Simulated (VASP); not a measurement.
# K2S (Fm-3m) in VASP: notebook

The runs below take K2S through phonons, with r2SCAN.

All numbers are computed with VASP 6.6.1; they aren't measurements. Logs are shortened: lines on timing, memory, paths and dates and some standing lists are left out, and cuts for length are marked.

## Step 1: The cell of the first run

The structure is cubic, space group Fm-3m (No. 225). Conventional cell: a = 6.764 Å, b = 6.764 Å, c = 6.764 Å, α = 90.00°, β = 90.00°, γ = 90.00°. Within 3.9 Å of K (site symmetry -43m) lie 4 S at 2.93 Å and 6 K at 3.38 Å. Within 3.9 Å of S (site symmetry m-3m) lie 8 K at 2.93 Å.

## Step 2: Phonons, r2SCAN

INCAR reads:

```
PREC = Accurate ; ENCUT = 550
EDIFF = 1E-8 ; ISMEAR = 0
SIGMA = 0.01 ; LREAL = False
LASPH = True ; NELM = 120
ALGO = Normal ; ISIF = 2
LWAVE = False ; LCHARG = False
METAGGA = R2SCAN ; LMIXTAU = True
IBRION = 6 ; NFREE = 2
POTIM = 0.015 ; NSW = 1
GGA_COMPAT = False
```

KPOINTS reads:

```
Automatic mesh
0
Gamma
  6 6 6
```

POSCAR reads:

```
K2S
1.0
    3.3818926334      3.3818926334      0.0000000000
   -3.3818926334      3.3818926334      0.0000000000
    0.0000000000      3.3818926334      3.3818926334
K S
2 1
Direct
    0.2500000000      0.7500000000      0.5000000000
    0.7500000000      0.2500000000      0.5000000000
    0.0000000000      0.0000000000      0.0000000000
```

Potentials or basis: VASP PAW PBE potentials, release 64 (K_sv, S).

Launch:

```
$ cat potpaw_PBE.64/K_sv/POTCAR potpaw_PBE.64/S/POTCAR > POTCAR
$ mpirun -np 1 vasp_std > vasp.out
```

OUTCAR:

```text
PREC = Accurate
   ENCUT = 550
   EDIFF = 1E-8
   ISMEAR = 0
   LREAL = False
   LASPH = True
   NELM = 120
   ISIF = 2
   METAGGA = R2SCAN
   IBRION = 6
   NFREE = 2
   POTIM = 0.015
   NSW = 1

 ion  position               nearest neighbor table
   1  0.250  0.750  0.500-   3 2.93   3 2.93   3 2.93   3 2.93   2 3.38   2 3.38   2 3.38   2 3.38
                             2 3.38   2 3.38
   2  0.750  0.250  0.500-   3 2.93   3 2.93   3 2.93   3 2.93   1 3.38   1 3.38   1 3.38   1 3.38
                             1 3.38   1 3.38
   3  0.000  0.000  0.000-   2 2.93   1 2.93   1 2.93   2 2.93   1 2.93   2 2.93   2 2.93   1 2.93

  LATTYP: Found a face centered cubic cell.
 ALAT       =     6.7637852668

  Lattice vectors:

 A1 = (   0.0000000000,   3.3818926334,   3.3818926334)
 A2 = (   3.3818926334,   0.0000000000,   3.3818926334)
 A3 = (   3.3818926334,   3.3818926334,   0.0000000000)

Analysis of symmetry for initial positions (statically):
=====================================================================
 Subroutine PRICEL returns:
 Original cell was already a primitive cell.

 Routine SETGRP: Setting up the symmetry group for a
 face centered cubic supercell.

 Subroutine GETGRP returns: Found 48 space group operations
 (whereof 48 operations were pure point group operations)
 out of a pool of 48 trial point group operations.

The static configuration has the point symmetry O_h .

Analysis of symmetry for dynamics (positions and initial velocities):
=====================================================================
 Subroutine PRICEL returns:
 Original cell was already a primitive cell.

 Routine SETGRP: Setting up the symmetry group for a
 face centered cubic supercell.

 Subroutine GETGRP returns: Found 48 space group operations
 (whereof 48 operations were pure point group operations)
 out of a pool of 48 trial point group operations.

The dynamic configuration has the point symmetry O_h .

 Subroutine INISYM returns: Found 48 space group operations
 (whereof 48 operations are pure point group operations),
 and found     1 'primitive' translations

----------------------------------------------------------------------------------------

                                     Primitive cell

  volume of cell :      77.3587

  direct lattice vectors                    reciprocal lattice vectors
     3.381892633  3.381892633  0.000000000     0.147846207  0.147846207 -0.147846207
    -3.381892633  3.381892633  0.000000000    -0.147846207  0.147846207 -0.147846207
     0.000000000  3.381892633  3.381892633     0.000000000  0.000000000  0.295692415

  length of vectors
     4.782718429  4.782718429  4.782718429     0.256077143  0.256077143  0.295692415

  position of ions in fractional coordinates (direct lattice)
     0.250000000  0.750000000  0.500000000
     0.750000000  0.250000000  0.500000000
     0.000000000  0.000000000  0.000000000

  ion indices of the primitive-cell ions
   primitive index   ion index
                 1           1
                 2           2
                 3           3

----------------------------------------------------------------------------------------

 KPOINTS: Automatic mesh

Automatic generation of k-mesh.
 Grid dimensions read from file:
 generate k-points for:    6    6    6

 Generating k-lattice:

  Cartesian coordinates                     Fractional coordinates (reciprocal lattice)
     0.024641035  0.024641035 -0.024641035     0.166666667  0.000000000  0.000000000
    -0.024641035  0.024641035 -0.024641035     0.000000000  0.166666667  0.000000000
     0.000000000  0.000000000  0.049282069     0.000000000  0.000000000  0.166666667

  Length of vectors
     0.042679524  0.042679524  0.049282069

  Shift w.r.t. Gamma in fractional coordinates (k-lattice)
     0.000000000  0.000000000  0.000000000

 Subroutine IBZKPT returns following result:
 ===========================================

 Found     16 irreducible k-points:

 Following reciprocal coordinates:
            Coordinates               Weight
  0.000000  0.000000  0.000000      1.000000
  0.166667  0.000000  0.000000      8.000000
  0.333333  0.000000  0.000000      8.000000
  0.500000  0.000000  0.000000      4.000000
  0.166667  0.166667  0.000000     12.000000
  0.333333  0.166667  0.000000     24.000000
[... 8 lines left out ...]
  0.500000  0.333333  0.166667     24.000000
  0.500000  0.500000  0.166667     12.000000
   k-points           NKPTS =     16   k-points in BZ     NKDIM =     16   number of bands    NBANDS=     16
   number of dos      NEDOS =    301   number of ions     NIONS =      3
   total plane-waves  NPLWV =  64000
   dimension x,y,z NGX =    40 NGY =   40 NGZ =   40
   dimension x,y,z NGXF=    80 NGYF=   80 NGZF=   80
   ions per type =               2   1
   NGX,Y,Z   is equivalent  to a cutoff of  13.90, 13.90, 13.90 a.u.
   NGXF,Y,Z  is equivalent  to a cutoff of  27.81, 27.81, 27.81 a.u.
 SYSTEM =  unknown system
   PREC   = accura    normal or accurate (medium, high low for compatibility)
   ISTART =      0    job   : 0-new  1-cont  2-samecut
   ICHARG =      2    charge: 1-file 2-atom 10-const
   ISPIN  =      1    spin polarized calculation?
   LNONCOLLINEAR =      F non collinear calculations
   LSORBIT =      F    spin-orbit coupling
   LASPH  =      T    aspherical Exc in radial PAW
   ENCUT  =  550.0 eV  40.42 Ry    6.36 a.u.   9.15  9.15  9.15*2*pi/ulx,y,z
   NELM   =    120;   NELMIN=  2; NELMDL= -5     # of ELM steps
   EDIFF  = 0.1E-07   stopping-criterion for ELM
   LREAL  =      F    real-space projection
   EDIFFG = 0.1E-06   stopping-criterion for IOM
   NSW    =     73    number of steps for IOM
   IBRION =      6    ionic relax: 0-MD 1-quasi-New 2-CG
   NFREE  =      2    steps in history (QN), initial steepest desc. (CG)
   ISIF   =      2    stress and relaxation
   ISYM   =      2    0-nonsym 1-usesym 2-fastsym
   POTIM  = 0.0150    time-step for ionic-motion
   TEBEG  =    0.0;   TEEND  =   0.0 temperature during run
   PSTRESS=    0.0 pullay stress
   NELECT =      24.0000    total number of electrons
   NUPDOWN=      -1.0000    fix difference up-down
   EMIN   =  10.00;   EMAX   =-10.00  energy-range for DOS
   EFERMI =   0.00;   METHOD = LEGACY
   ISMEAR =     0;   SIGMA  =   0.01  broadening in eV -4-tet -1-fermi 0-gaus
   EFERMI_NEDOS =   21; number of points for ismear=-14 and -15
   IALGO  =     38    algorithm
   IMIX   =      4    mixing-type and parameters
     AMIX     =   0.40;   BMIX     =  1.00
     AMIX_MAG =   1.60;   BMIX_MAG =  1.00
  volume/ion in A,a.u.               =      25.79       174.01
  Fermi-wavevector in a.u.,A,eV,Ry     =   1.108261  2.094310 16.711257  1.228243
  Thomas-Fermi vector in A             =   2.244786
   LORBIT       =      0    0 simple, 1 ext, 2 COOP (PROOUT), +10 PAW based schemes
   METAGGA = R2SCAN    functional components
   LHFCALC =     F    Hartree Fock is set to
   AEXX    =    0.0000 exact exchange contribution
   IVDW    =     0    specifies the selected vdW correction
   LEPSILON=     F    determine dielectric tensor
   LRPA    =     F    only Hartree local field effects (RPA)
 finite differences with symmetry
 non-spin polarized calculation
 Gauss-broadening in eV      SIGMA  =   0.01
  energy-cutoff  :      550.00
  volume of cell :       77.36
 maximum number of plane-waves:      2285
 NGX is ok and might be reduce to    40

--------------------------------------- Ionic step        1  -------------------------------------------

 number of electron      24.0000000 magnetization

 Free energy of the ion-electron system (eV)
  ---------------------------------------------------
  ext. energy  EPLUGINS =         0.00000000
  ---------------------------------------------------
  free energy    TOTEN  =       -23.20562019 eV

  energy without entropy =      -23.20562019  energy(sigma->0) =      -23.20562019

------------------------ aborting loop because EDIFF is reached ----------------------------------------

  FORCE on cell =-STRESS in cart. coord.  units (eV):
  Direction    XX          YY          ZZ          XY          YZ          ZX
  --------------------------------------------------------------------------------------
  -------------------------------------------------------------------------------------
  Total        4.9028459      4.9028459      4.9028459      0.0000000     -0.0000000      0.0000000
  in kB      101.5428570    101.5428570    101.5428570      0.0000000     -0.0000000      0.0000000
  external PRESSURE =     101.5428570 kB  Pullay stress =       0.0000000 kB
[... 133 lines left out ...]
  energy  without entropy=      -23.2049242400  energy(sigma->0) =      -23.20492424

--------------------------------------- Ionic step        5  -------------------------------------------

 number of electron      24.0000000 magnetization

 Free energy of the ion-electron system (eV)
  ---------------------------------------------------
  ext. energy  EPLUGINS =         0.00000000
  ---------------------------------------------------
  free energy    TOTEN  =       -23.20492425 eV

  energy without entropy =      -23.20492425  energy(sigma->0) =      -23.20492425

 E-fermi :   0.6000     XC(G=0):  -8.8637

 val. band max:        0.5493197870   @ k =   0.5000   0.5000   0.0000
 cond. band min:       4.0018417140   @ k =   0.0000   0.0000   0.0000
 fundamental gap:      3.4525219270
 Fermi energy:         0.6000023975

 k-point     1 :       0.0000    0.0000    0.0000
  band No.  band energies     occupation
      1     -29.5689      2.00000
      2     -29.3398      2.00000
      3     -12.4899      2.00000
      4     -12.4899      2.00000
      5     -12.4898      2.00000
      6     -12.0146      2.00000
[... 8 lines left out ...]
     15       6.3475      0.00000
     16       9.4973      0.00000
[... 420 lines left out ...]
  band No.  band energies     occupation
      1     -29.5066      2.00000
      2     -29.3927      2.00000
      3     -12.8763      2.00000
      4     -12.6122      2.00000
      5     -12.6122      2.00000
      6     -12.0217      2.00000
[... 8 lines left out ...]
     15       7.4485      0.00000
     16       7.6421      0.00000

 [... further k-points ...]

------------------------ aborting loop because EDIFF is reached ----------------------------------------

  FORCE on cell =-STRESS in cart. coord.  units (eV):
  Direction    XX          YY          ZZ          XY          YZ          ZX
  --------------------------------------------------------------------------------------
  -------------------------------------------------------------------------------------
  Total        4.9016193      4.9043942      4.9043942      0.0000000      0.0000000     -0.0000000
  in kB      101.5174548    101.5749244    101.5749244      0.0000000      0.0000000     -0.0000000
  external PRESSURE =     101.5557679 kB  Pullay stress =       0.0000000 kB
[... 18 lines left out ...]
  FREE ENERGIE OF THE ION-ELECTRON SYSTEM (eV)
  ---------------------------------------------------
  free  energy   TOTEN  =       -23.2049242518 eV

  energy  without entropy=      -23.2049242518  energy(sigma->0) =      -23.20492425

 INTERNAL STRAIN TENSORS FROM DISPLACED ATOMS
 ============================================

 INTERNAL STRAIN TENSOR FOR ION    1 for displacements in x,y,z  (eV/Angst):
          X           Y           Z          XY          YZ          ZX
  --------------------------------------------------------------------------------
  x     0.00000    -0.00000    -0.00000     0.00000    -6.08102    -0.00000
  y    -0.00000     0.00000    -0.00000    -0.00000     0.00000    -6.08102
  z    -0.00000    -0.00000     0.00000    -6.08102     0.00000     0.00000

 INTERNAL STRAIN TENSOR FOR ION    3 for displacements in x,y,z  (eV/Angst):
          X           Y           Z          XY          YZ          ZX
  --------------------------------------------------------------------------------
  x     0.00000     0.00000     0.00000     0.00000     0.00000     0.00000
  y     0.00000     0.00000     0.00000     0.00000     0.00000     0.00000
  z     0.00000     0.00000     0.00000     0.00000     0.00000     0.00000

 Eigenvectors and eigenvalues of the dynamical matrix
 ----------------------------------------------------

   1 f  =    8.133634 THz    51.105131 2PiTHz  271.308834 cm-1    33.637993 meV
             X         Y         Z           dx          dy          dz
     -1.690946  5.072839  1.690946     0.096952   -0.368472    0.000000
      1.690946  5.072839  1.690946     0.096952   -0.368472   -0.000000
      0.000000  0.000000  0.000000    -0.214358    0.814683    0.000000

   2 f  =    8.133634 THz    51.105131 2PiTHz  271.308834 cm-1    33.637993 meV
             X         Y         Z           dx          dy          dz
     -1.690946  5.072839  1.690946    -0.000000    0.000000   -0.381013
      1.690946  5.072839  1.690946    -0.000000   -0.000000   -0.381013
      0.000000  0.000000  0.000000     0.000000    0.000000    0.842412
[... 37 lines left out ...]
   9 f/i=    0.004246 THz     0.026676 2PiTHz    0.141619 cm-1     0.017559 meV
             X         Y         Z           dx          dy          dz
     -1.690946  5.072839  1.690946    -0.521922   -0.287099   -0.000000
      1.690946  5.072839  1.690946    -0.521922   -0.287099    0.000000
      0.000000  0.000000  0.000000    -0.472119   -0.259704    0.000000

 ELASTIC MODULI CONTR FROM IONIC RELAXATION (kBar)
 Direction    XX          YY          ZZ          XY          YZ          ZX
 --------------------------------------------------------------------------------
 XX          -0.0000     -0.0000     -0.0000     -0.0000      0.0000     -0.0000
 YY          -0.0000     -0.0000     -0.0000     -0.0000     -0.0000      0.0000
 ZZ          -0.0000     -0.0000     -0.0000      0.0000     -0.0000     -0.0000
 XY          -0.0000     -0.0000      0.0000   -325.8674      0.0000      0.0000
 YZ           0.0000     -0.0000     -0.0000      0.0000   -325.8674      0.0000
 ZX          -0.0000      0.0000     -0.0000      0.0000      0.0000   -325.8674
 --------------------------------------------------------------------------------
```

It took 15 min on 1 thread of Intel Xeon Platinum 8259CL at 2.50GHz (Skylake/Cascade Lake), shared host; peak memory 0.32 GiB.

What came out:

| Quantity | Value |
| --- | --- |
| Highest phonon frequency at Γ, LO-TO splitting left out | 271 cm⁻¹ |

Phonon frequencies in cm⁻¹ (negative: imaginary):
```csv
q point,frequencies
"(0.000, 0.000, 0.000)",0 0 0 181 181 181 271 271 271
```

Caveat: the cell stands under pressure or tension, which shifts response properties; the PAW data sets were made with another functional, which shifts forces and pressure a little.

## Step 3: Phonons, r2SCAN

This run uses another cell than the first one, of 27.29 Å³/atom.

INCAR is that of step 2.

KPOINTS is that of step 2.

POSCAR reads:

```
K2S
1.0
    3.4463446557      3.4463446557      0.0000000000
   -3.4463446557      3.4463446557      0.0000000000
    0.0000000000      3.4463446557      3.4463446557
K S
2 1
Direct
    0.2500000000      0.7500000000      0.5000000000
    0.7500000000      0.2500000000      0.5000000000
    0.0000000000      0.0000000000      0.0000000000
```

Potentials or basis: VASP PAW PBE potentials, release 64 (K_sv, S).

Launch:

```
$ cat potpaw_PBE.64/K_sv/POTCAR potpaw_PBE.64/S/POTCAR > POTCAR
$ mpirun -np 1 vasp_std > vasp.out
```

OUTCAR:

```text
PREC = Accurate
   ENCUT = 550
   EDIFF = 1E-8
   ISMEAR = 0
   LREAL = False
   LASPH = True
   NELM = 120
   ISIF = 2
   METAGGA = R2SCAN
   IBRION = 6
   NFREE = 2
   POTIM = 0.015
   NSW = 1

 ion  position               nearest neighbor table
   1  0.250  0.750  0.500-   3 2.98   3 2.98   3 2.98   3 2.98   2 3.45   2 3.45   2 3.45   2 3.45
                             2 3.45   2 3.45
   2  0.750  0.250  0.500-   3 2.98   3 2.98   3 2.98   3 2.98   1 3.45   1 3.45   1 3.45   1 3.45
[... 845 lines left out ...]
  z     0.00000     0.00000     0.00000    -4.90925     0.00000    -0.00000

 INTERNAL STRAIN TENSOR FOR ION    3 for displacements in x,y,z  (eV/Angst):
          X           Y           Z          XY          YZ          ZX
  --------------------------------------------------------------------------------
  x     0.00000     0.00000     0.00000     0.00000     0.00000     0.00000
  y     0.00000     0.00000     0.00000     0.00000     0.00000     0.00000
  z     0.00000     0.00000     0.00000     0.00000     0.00000     0.00000

 Eigenvectors and eigenvalues of the dynamical matrix
 ----------------------------------------------------

   1 f  =    7.455759 THz    46.845912 2PiTHz  248.697335 cm-1    30.834526 meV
             X         Y         Z           dx          dy          dz
     -1.723172  5.169517  1.723172    -0.316979   -0.211355   -0.000000
      1.723172  5.169517  1.723172    -0.316979   -0.211355   -0.000000
      0.000000  0.000000  0.000000     0.700917    0.467356    0.000000
[... 43 lines left out ...]
   9 f/i=    0.004297 THz     0.026996 2PiTHz    0.143317 cm-1     0.017769 meV
             X         Y         Z           dx          dy          dz
     -1.723172  5.169517  1.723172    -0.000000    0.000000    0.595696
      1.723172  5.169517  1.723172    -0.000000    0.000000    0.595696
      0.000000  0.000000  0.000000     0.000000    0.000000    0.538789

 ELASTIC MODULI CONTR FROM IONIC RELAXATION (kBar)
 Direction    XX          YY          ZZ          XY          YZ          ZX
 --------------------------------------------------------------------------------
 XX          -0.0000      0.0000      0.0000      0.0000     -0.0000      0.0000
 YY           0.0000     -0.0000     -0.0000      0.0000      0.0000      0.0000
 ZZ           0.0000     -0.0000     -0.0000      0.0000      0.0000      0.0000
 XY           0.0000      0.0000      0.0000   -228.7041     -0.0000     -0.0000
 YZ          -0.0000      0.0000      0.0000     -0.0000   -228.7041      0.0000
 ZX           0.0000      0.0000      0.0000     -0.0000      0.0000   -228.7041
 --------------------------------------------------------------------------------
```

It took 18 min on 1 thread of Intel Xeon Platinum 8259CL at 2.50GHz (Skylake/Cascade Lake), shared host; peak memory 0.32 GiB.

What came out:

- Highest phonon frequency at Γ, LO-TO splitting left out: 249 cm⁻¹

Phonon frequencies in cm⁻¹ (negative: imaginary):
```csv
q point,frequencies
"(0.000, 0.000, 0.000)",0 0 0 169 169 169 249 249 249
```

Caveat: the cell stands under pressure or tension, which shifts response properties; the PAW data sets were made with another functional, which shifts forces and pressure a little.
